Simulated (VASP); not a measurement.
**Ta: single point with LDA**

Ta:

```xyz
1
Lattice="0.0000 2.0714 2.0714 2.0714 0.0000 2.0714 2.0714 2.0714 0.0000" Properties=species:S:1:pos:R:3 pbc="T T T"
Ta    0.0000    0.0000    0.0000
```

This isn't the form of Ta at room conditions, which is bcc.

| Item | Value |
| --- | --- |
| Program | VASP 6.6.1 |
| Task | single point |
| Functional | LDA |
| Potentials or basis | VASP PAW LDA potentials, release 64 (Ta_pv) |
| Cutoff | 500 eV |
| k mesh | 16 × 16 × 16 |
| Occupations | fermi-dirac, width 0.1 eV |
| Spin | no spin polarisation |

```
Pressure               : 0.7 GPa
Band gap on the k mesh : zero (an odd number of electrons rules out a gap without spin polarisation)
```

Levels at points of the mesh, in eV from the Fermi level:
```csv
k point,band 2,band 3,band 4,band 5,band 6,band 7,band 8,band 9
"(0.00, 0.00, 0.00)",-33.25,-33.25,-8.28,0.37,0.37,0.37,3.56,3.56
"(0.50, 0.00, 0.00)",-33.41,-33.41,-4.84,0.11,0.11,1.03,6.11,6.11
"(0.50, 0.50, 0.00)",-33.70,-33.70,-4.72,-3.64,3.36,6.07,6.88,6.88
```

It took 12 s on 1 thread of Intel Xeon 8481C, with other jobs on the host, peak memory 0.15 GiB.

Caveat: spin-orbit coupling is left out, which moves the levels of the heavy elements.
